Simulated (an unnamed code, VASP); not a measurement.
Zr3PdSe4 in VASP and in the unnamed code

```xyz
8
Lattice="7.4000 0.0000 0.0000 -3.7000 6.4086 0.0000 0.0000 0.0000 3.5900" Properties=species:S:1:pos:R:3 pbc="T T T"
Zr   -1.8500    3.2043    0.0000
Zr    3.7000    0.0000    0.0000
Zr    1.8500    3.2043    0.0000
Pd    0.0000    0.0000    0.0000
Se   -1.8500    5.3405    1.7950
Se    0.0000    2.1362    1.7950
Se    3.7000    2.1362    1.7950
Se    1.8500    5.3405    1.7950
```

Alike in both runs: task relaxation of cell and atoms; functional PBE; k mesh 2 × 2 × 3; occupations gaussian, width 0.15 eV; no spin polarisation.

```csv
,VASP,unnamed code
version,VASP 6.6.1,unnamed code
potentials or method,"VASP PAW PBE potentials, release 64 (Zr_sv, Pd, Se)","scalar-relativistic, plane waves, PAW"
plane-wave cutoff (eV),600,420
valence electrons in the cell,70,118
```

```csv
,VASP,unnamed code,unnamed code less VASP
"gap on the k mesh at the Fermi level, each at its own relaxed structure (eV)",none,none,-
relaxed volume (Å³/atom),20.39,20.32,-0.073
relaxed length of the cell vector where the two differ most in proportion (Å),7.173,7.163,-0.0106
```

A gap of «none» marks a metal or a gap that the smearing closes. VASP's potentials hold 70 valence electrons a cell and the unnamed code's 118, so a difference there can come from the potentials and not from the codes.

The k mesh is coarse, so the values compare programs but aren't converged.

Run times:

|  | VASP | unnamed code |
| --- | --- | --- |
| wall time | not given | 24 s |
| run on | 1 core | 1 thread |
| processor | Intel Xeon Platinum 8488C (Sapphire Rapids) | Arm Neoverse V2 |
| launch command | `mpirun -np 1 vasp_std > vasp.out` | `dft run input.yaml --threads 1 --pin off --max-ram 2560MiB --backend cpu --events-out ev --progress --plain --runs-dir out` |

Each run was timed once on a host shared with other jobs, which can slow it. The unnamed code's time covers its whole relaxation, of 5 steps. The unnamed code was a development build. These times show the scale of the cost.
